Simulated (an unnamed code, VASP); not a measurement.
# Two plane-wave programs on PdPtCl4

```
Pd Pt Cl
1.0
     0.00000    4.04790    4.04790
     4.04790    0.00000    4.04790
     4.04790    4.04790    0.00000
Pd Pt Cl
1 1 4
Cartesian
  6.0718 6.0718 6.0718
  0.0000 0.0000 0.0000
  3.0453 5.0505 5.0505
  3.0453 3.0453 3.0453
  5.0505 3.0453 5.0505
  5.0505 5.0505 3.0453
```

Change from the starting cell: species swapped into the TbCu4Ag type (F-43m, No. 216).

Alike in both runs: task single point; functional PBE; k mesh 4 × 4 × 4; occupations gaussian, width 0.1 eV; no spin polarisation.

```csv
,VASP,unnamed code
version,VASP 6.6.1,unnamed code
potentials or method,"VASP PAW PBE potentials, release 64 (Pd, Pt, Cl)","scalar-relativistic, plane waves, PAW"
plane-wave cutoff (eV),520,420
valence electrons in the cell,48,64
```

The unnamed code gave:

* gap on the k mesh at the Fermi level (eV): none
* pressure (GPa): -2.0
* rms of the force components (eV/Å): 0.107

Task: Which values does VASP return?

Result: gap on the k mesh at the Fermi level (eV): none; pressure (GPa): -2.2; rms of the force components (eV/Å): 0.106.

Atom by atom the forces differ by 0.001 eV/Å (rms over components). A gap of «none» marks a metal or a gap that the smearing closes. VASP's potentials hold 48 valence electrons a cell and the unnamed code's 64, so a difference there can come from the potentials and not from the codes.

Neither program's run includes spin-orbit coupling.

Time and hardware:

|  | VASP | unnamed code |
| --- | --- | --- |
| wall time | not given | 3.5 s |
| run on | 1 core | 1 thread |
| processor | Intel Xeon 6975P-C (Granite Rapids) | Arm Neoverse V1 |
| launch command | `mpirun -np 1 vasp_std > vasp.out` | `dft run input.yaml --threads 1 --pin off --max-ram 2048MiB --backend cpu --events-out ev --progress --plain --runs-dir out` |

Each run was timed once on a shared host, so it is rough. A time includes anything else that the run computed. The unnamed code was a development build.
